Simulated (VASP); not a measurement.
Write the native input for VASP 6.6.1 that does the following.

```yaml
Task: single point
Functional: PBE
Potentials_or_basis: VASP PAW PBE potentials, release 64 (Be, Mo_sv)
Cutoff: 600 eV
k_mesh: 4 × 4 × 4
Occupations: gaussian, width 0.1 eV
Spin: no spin polarisation
Dipole_correction: no
Further_INCAR_settings: ALGO = Normal; EDIFF = 1e-06; NBANDS = 30
```

The structure of Be3Mo lies in POSCAR:

```
Be3Mo
1.0
    4.2667471041      0.0000000000      0.0000000000
    0.0000000000      4.2667471041      0.0000000000
    0.0000000000      0.0000000000      4.2667471041
Be Mo
6 2
Direct
    0.0000000000      0.5000000000      0.2500000000
    0.0000000000      0.5000000000      0.7500000000
    0.2500000000      0.0000000000      0.5000000000
    0.7500000000      0.0000000000      0.5000000000
    0.5000000000      0.7500000000      0.0000000000
    0.5000000000      0.2500000000      0.0000000000
    0.0000000000      0.0000000000      0.0000000000
    0.5000000000      0.5000000000      0.5000000000
```

These files were run (other wordings do the same):

INCAR

```
PREC     = Accurate       # precision mode
ENCUT    = 600            # plane-wave cutoff, eV
EDIFF    = 1E-6           # SCF threshold, eV
ISMEAR   = 0              # smearing method
SIGMA    = 0.1            # smearing width, eV
LREAL    = False          # projectors in reciprocal space
LASPH    = True           # aspherical terms in the spheres
NELM     = 120            # most SCF steps
ALGO     = Normal         # electronic algorithm
ISIF     = 2              # what is computed and relaxed
LWAVE    = False          # write WAVECAR
LCHARG   = False          # write CHGCAR
GGA      = PE             # functional
NBANDS   = 30             # bands
GGA_COMPAT= False
```

KPOINTS

```
regular mesh
0
Gamma
  4 4 4
```

Potentials or basis: VASP PAW PBE potentials, release 64 (Be, Mo_sv).

Run with:

```bash
$ cat potpaw_PBE.64/Be/POTCAR potpaw_PBE.64/Mo_sv/POTCAR > POTCAR
$ mpirun -np 1 vasp_std > vasp.out
```

It gave:

```json
{
  "Pressure": "12.3 GPa",
  "Band gap on the k mesh": "zero (bands 20 and 21 overlap by 0.78 eV)"
}
```

Caveat: the k points lie up to 0.37 Å⁻¹ apart, too coarse for converged energies and pressures of a metal.

Wall time 30 s on 1 thread of Intel(R) Xeon(R) Processor (Emerald Rapids), on a shared host, peak memory 0.2 GiB.
